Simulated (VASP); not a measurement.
# C (Imma) in VASP: single point with PBE

Aim: the single point of C with PBE.

All numbers are computed with VASP 6.6.1; they aren't measurements. Logs are shortened: lines on timing, memory, paths and dates and some standing lists are left out, and cuts for length are marked.

## 1. The cell of the first run

It takes space group Imma (No. 74, orthorhombic). The conventional cell has a = 2.516 Å, b = 2.535 Å, c = 3.571 Å, α = 90.00°, β = 90.00°, γ = 90.00°. Within 2.1 Å of C (site symmetry mm2) lie 4 C at 1.54 to 1.55 Å.

## 2. Single point, PBE

INCAR reads:

```
ALGO = Normal
EDIFF = 1E-6
ENCUT = 600
GGA = PE
GGA_COMPAT = F
ISIF = 2
ISMEAR = 0
LASPH = T
LCHARG = F
LREAL = F
LWAVE = F
NBANDS = 11
NELM = 120
PREC = Accurate
SIGMA = 0.05
```

KPOINTS reads:

```
k-points
0
Gamma
  12 12 12
```

POSCAR reads:

```
C
1.0
    0.0000000000      1.7924340476      1.7924340476
    1.7857375319      0.0066965157      1.7857375319
    1.7857375319      1.7857375319      0.0066965157
C
2
Direct
    0.5000000000      0.5000000000      0.5000000000
    0.7500000000      0.7500000000      0.7500000000
```

Potentials or basis: VASP PAW PBE potentials, release 64 (C).

On the command line:

```console
> cat potpaw_PBE.64/C/POTCAR > POTCAR
> mpirun -np 1 vasp_std > vasp.out
```

OUTCAR:

```text
EDIFF = 1E-6
   ENCUT = 600
   GGA = PE
   ISIF = 2
   ISMEAR = 0
   LASPH = T
   LREAL = F
   NELM = 120
   PREC = Accurate

 ion  position               nearest neighbor table
   1  0.500  0.500  0.500-   2 1.54   2 1.54   2 1.55   2 1.55
   2  0.750  0.750  0.750-   1 1.54   1 1.54   1 1.55   1 1.55

  LATTYP: Found a body centered orthorhombic cell.
 ALAT       =     2.5159439331
 B/A-ratio  =     1.0075282308
 C/A-ratio  =     1.4195368254

  Lattice vectors:

 A1 = (  -1.7857375319,   1.7857375319,   0.0066965157)
 A2 = (  -1.7857375319,  -1.7857375319,  -0.0066965157)
 A3 = (   1.7857375319,   0.0066965157,   1.7857375319)

Analysis of symmetry for initial positions (statically):
=====================================================================
 Subroutine PRICEL returns:
 Original cell was already a primitive cell.

 Routine SETGRP: Setting up the symmetry group for a
 body centered orthorhombic supercell.

 Subroutine GETGRP returns: Found  8 space group operations
 (whereof  4 operations were pure point group operations)
 out of a pool of  8 trial point group operations.

The static configuration has the point symmetry C_2v.
 The point group associated with its full space group is D_2h.

Analysis of symmetry for dynamics (positions and initial velocities):
=====================================================================
 Subroutine PRICEL returns:
 Original cell was already a primitive cell.

 Routine SETGRP: Setting up the symmetry group for a
 body centered orthorhombic supercell.

 Subroutine GETGRP returns: Found  8 space group operations
 (whereof  4 operations were pure point group operations)
 out of a pool of  8 trial point group operations.

The dynamic configuration has the point symmetry C_2v.
 The point group associated with its full space group is D_2h.

 Subroutine INISYM returns: Found  8 space group operations
 (whereof  4 operations are pure point group operations),
 and found     1 'primitive' translations

----------------------------------------------------------------------------------------

                                     Primitive cell

  volume of cell :      11.3888

  direct lattice vectors                    reciprocal lattice vectors
     0.000000000  1.792434048  1.792434048    -0.279996355  0.278950291  0.278950291
     1.785737532  0.006696516  1.785737532     0.279996355 -0.281050294  0.281050294
     1.785737532  1.785737532  0.006696516     0.279996355  0.281050294 -0.281050294

  length of vectors
     2.534884540  2.525423115  2.525423115     0.483760777  0.486185658  0.486185658

  position of ions in fractional coordinates (direct lattice)
     0.500000000  0.500000000  0.500000000
     0.750000000  0.750000000  0.750000000

  ion indices of the primitive-cell ions
   primitive index   ion index
                 1           1
                 2           2

----------------------------------------------------------------------------------------

 KPOINTS: k-points

Automatic generation of k-mesh.
 Grid dimensions read from file:
 generate k-points for:   12   12   12

 Generating k-lattice:

  Cartesian coordinates                     Fractional coordinates (reciprocal lattice)
    -0.023333030  0.023245858  0.023245858     0.083333333 -0.000000000 -0.000000000
     0.023333030 -0.023420858  0.023420858     0.000000000  0.083333333  0.000000000
     0.023333030  0.023420858 -0.023420858     0.000000000  0.000000000  0.083333333

  Length of vectors
     0.040313398  0.040515471  0.040515471

  Shift w.r.t. Gamma in fractional coordinates (k-lattice)
     0.000000000  0.000000000  0.000000000

 Subroutine IBZKPT returns following result:
 ===========================================

 Found    280 irreducible k-points:

 Following reciprocal coordinates:
            Coordinates               Weight
  0.000000  0.000000  0.000000      1.000000
  0.083333  0.000000  0.000000      4.000000
  0.166667  0.000000  0.000000      4.000000
  0.250000  0.000000  0.000000      4.000000
  0.333333  0.000000  0.000000      4.000000
  0.416667  0.000000  0.000000      4.000000
[... 16 lines left out ...]
  0.250000  0.166667 -0.000000      8.000000
  0.333333  0.166667  0.000000      8.000000
 [... further k-points ...]
   k-points           NKPTS =    280   k-points in BZ     NKDIM =    280   number of bands    NBANDS=     11
   number of dos      NEDOS =    301   number of ions     NIONS =      2
   total plane-waves  NPLWV =   8000
   dimension x,y,z NGX =    20 NGY =   20 NGZ =   20
   dimension x,y,z NGXF=    40 NGYF=   40 NGZF=   40
   ions per type =               2
   NGX,Y,Z   is equivalent  to a cutoff of  13.12, 13.17, 13.17 a.u.
   NGXF,Y,Z  is equivalent  to a cutoff of  26.23, 26.33, 26.33 a.u.
 SYSTEM =  unknown system
   PREC   = accura    normal or accurate (medium, high low for compatibility)
   ISTART =      0    job   : 0-new  1-cont  2-samecut
   ICHARG =      2    charge: 1-file 2-atom 10-const
   ISPIN  =      1    spin polarized calculation?
   LNONCOLLINEAR =      F non collinear calculations
   LSORBIT =      F    spin-orbit coupling
   LASPH  =      T    aspherical Exc in radial PAW
   ENCUT  =  600.0 eV  44.10 Ry    6.64 a.u.   5.06  5.04  5.04*2*pi/ulx,y,z
   NELM   =    120;   NELMIN=  2; NELMDL= -5     # of ELM steps
   EDIFF  = 0.1E-05   stopping-criterion for ELM
   LREAL  =      F    real-space projection
   EDIFFG = 0.1E-04   stopping-criterion for IOM
   NSW    =      0    number of steps for IOM
   IBRION =     -1    ionic relax: 0-MD 1-quasi-New 2-CG
   NFREE  =      0    steps in history (QN), initial steepest desc. (CG)
   ISIF   =      2    stress and relaxation
   ISYM   =      2    0-nonsym 1-usesym 2-fastsym
   POTIM  = 0.5000    time-step for ionic-motion
   TEBEG  =    0.0;   TEEND  =   0.0 temperature during run
   PSTRESS=    0.0 pullay stress
   NELECT =       8.0000    total number of electrons
   NUPDOWN=      -1.0000    fix difference up-down
   EMIN   =  10.00;   EMAX   =-10.00  energy-range for DOS
   EFERMI =   0.00;   METHOD = LEGACY
   ISMEAR =     0;   SIGMA  =   0.05  broadening in eV -4-tet -1-fermi 0-gaus
   EFERMI_NEDOS =   21; number of points for ismear=-14 and -15
   IALGO  =     38    algorithm
   IMIX   =      4    mixing-type and parameters
     AMIX     =   0.40;   BMIX     =  1.00
     AMIX_MAG =   1.60;   BMIX_MAG =  1.00
  volume/ion in A,a.u.               =       5.69        38.43
  Fermi-wavevector in a.u.,A,eV,Ry     =   1.455278  2.750076 28.814874  2.117833
  Thomas-Fermi vector in A             =   2.572331
   LORBIT       =      0    0 simple, 1 ext, 2 COOP (PROOUT), +10 PAW based schemes
   GGA     = PE    functional components
   LHFCALC =     F    Hartree Fock is set to
   AEXX    =    0.0000 exact exchange contribution
   IVDW    =     0    specifies the selected vdW correction
   LEPSILON=     F    determine dielectric tensor
   LRPA    =     F    only Hartree local field effects (RPA)
 non-spin polarized calculation
 Gauss-broadening in eV      SIGMA  =   0.05
  energy-cutoff  :      600.00
  volume of cell :       11.39
 maximum number of plane-waves:       390
   NGX = 11   NGY =  9   NGZ =  9

 number of electron       7.9999999 magnetization

 Free energy of the ion-electron system (eV)
  ---------------------------------------------------
  ext. energy  EPLUGINS =         0.00000000
  ---------------------------------------------------
  free energy    TOTEN  =       -18.18938780 eV

  energy without entropy =      -18.18938780  energy(sigma->0) =      -18.18938780

 E-fermi :   9.9625     XC(G=0): -13.2308

 val. band max:        9.6724085146   @ k =   0.0000   0.0000   0.0000
 cond. band min:      13.8117845929   @ k =   0.0000   0.3333   0.3333
 fundamental gap:      4.1393760783
 Fermi energy:         9.9624671853

 k-point     1 :       0.0000    0.0000    0.0000
  band No.  band energies     occupation
      1     -11.7522      2.00000
      2       9.6701      2.00000
      3       9.6705      2.00000
      4       9.6724      2.00000
      5      15.1373      0.00000
      6      15.2473      0.00000
      7      15.3643      0.00000
      8      22.9158      0.00000
      9      28.9165      0.00000
     10      36.1639      0.00000
     11      36.1656      0.00000

 k-point     2 :       0.0833    0.0000    0.0000
  band No.  band energies     occupation
      1     -11.5616      2.00000
      2       8.4281      2.00000
      3       9.3543      2.00000
      4       9.3579      2.00000
      5      15.6180      0.00000
      6      15.7760      0.00000
      7      15.9290      0.00000
      8      23.0783      0.00000
      9      29.2323      0.00000
     10      34.0387      0.00000
     11      34.1092      0.00000

 k-point     3 :       0.1667    0.0000    0.0000
  band No.  band energies     occupation
      1     -10.9917      2.00000
      2       5.8894      2.00000
      3       8.6675      2.00000
      4       8.6700      2.00000
      5      16.5283      0.00000
      6      16.6757      0.00000
      7      17.0584      0.00000
      8      23.5515      0.00000
      9      29.9004      0.00000
     10      32.4422      0.00000
     11      32.5483      0.00000
[... 267 lines left out ...]
 k-point    23 :       0.2500    0.1667   -0.0000
  band No.  band energies     occupation
      1     -10.0445      2.00000
      2       5.0144      2.00000
      3       6.3707      2.00000
      4       6.9968      2.00000
      5      14.8716      0.00000
      6      19.7839      0.00000
      7      19.8095      0.00000
      8      21.5611      0.00000
      9      29.5627      0.00000
     10      31.0908      0.00000
     11      36.8827      0.00000

 k-point    24 :       0.3333    0.1667    0.0000
  band No.  band energies     occupation
      1      -8.9945      2.00000
      2       2.4565      2.00000
      3       5.8677      2.00000
      4       6.2494      2.00000
      5      15.6947      0.00000
      6      20.4609      0.00000
      7      20.5220      0.00000
      8      21.4493      0.00000
      9      30.4764      0.00000
     10      31.2935      0.00000
     11      36.6775      0.00000

 [... further k-points ...]

------------------------ aborting loop because EDIFF is reached ----------------------------------------

  FORCE on cell =-STRESS in cart. coord.  units (eV):
  Direction    XX          YY          ZZ          XY          YZ          ZX
  --------------------------------------------------------------------------------------
  -------------------------------------------------------------------------------------
  Total        0.0028125      0.0051845      0.0051845      0.0000000     -0.3006641      0.0000000
  in kB        0.3956622      0.7293622      0.7293622      0.0000000    -42.2975734      0.0000000
  external PRESSURE =       0.6181289 kB  Pullay stress =       0.0000000 kB

 VOLUME and BASIS-vectors are now :
 -----------------------------------------------------------------------------
  energy-cutoff  :      600.00
  volume of cell :       11.39
      direct lattice vectors                 reciprocal lattice vectors
     0.000000000  1.792434048  1.792434048    -0.279996355  0.278950291  0.278950291
     1.785737532  0.006696516  1.785737532     0.279996355 -0.281050294  0.281050294
     1.785737532  1.785737532  0.006696516     0.279996355  0.281050294 -0.281050294

 POSITION                                       TOTAL-FORCE (eV/Angst)
 -----------------------------------------------------------------------------------
      1.78574      1.79243      1.79243         0.022388      0.000000     -0.000000
      2.67861      2.68865      2.68865        -0.022388      0.000000      0.000000
 -----------------------------------------------------------------------------------
    total drift:                                0.000000     -0.000000      0.000000

  FREE ENERGIE OF THE ION-ELECTRON SYSTEM (eV)
  ---------------------------------------------------
  free  energy   TOTEN  =       -18.1893877961 eV

  energy  without entropy=      -18.1893877961  energy(sigma->0) =      -18.18938780
```

Run time: 53 s. Hardware: 1 thread of Intel Xeon (Emerald Rapids), shared host; peak memory 0.14 GiB.

What came out:

* Free energy: -18.1894 eV
* Pressure: 0.1 GPa
* Largest force: 0.022 eV/Å
* Band gap on the k mesh: 4.14 eV (least direct gap 5.46 eV)

Forces in eV/Å, atoms in the order of the input:
```
C    0.022  0.000  0.000
C   -0.022  0.000  0.000
```

Levels at points of the mesh, in eV from the valence-band top:
| k point | band 1 | band 2 | band 3 | band 4 | band 5 | band 6 | band 7 | band 8 | band 9 |
| --- | --- | --- | --- | --- | --- | --- | --- | --- | --- |
| (0.00, 0.00, 0.00) | -21.42 | 0.00 | 0.00 | 0.00 | 5.46 | 5.57 | 5.69 | 13.24 | 19.24 |
| (0.50, 0.00, 0.00) | -15.73 | -13.33 | -2.77 | -2.75 | 8.39 | 8.52 | 8.89 | 15.66 | 21.82 |
| (0.00, 0.50, 0.00) | -15.62 | -13.34 | -2.83 | -2.82 | 8.36 | 8.46 | 8.73 | 15.65 | 21.83 |
| (0.50, 0.50, 0.00) | -12.74 | -12.74 | -6.28 | -6.28 | 4.75 | 4.75 | 16.74 | 16.74 | 23.15 |
| (0.00, 0.50, 0.50) | -12.78 | -12.69 | -6.35 | -6.20 | 4.60 | 4.90 | 16.74 | 16.75 | 23.07 |

A k mesh can miss the band edges. A hybrid or GW would open this gap; PBE tends to underestimate it.
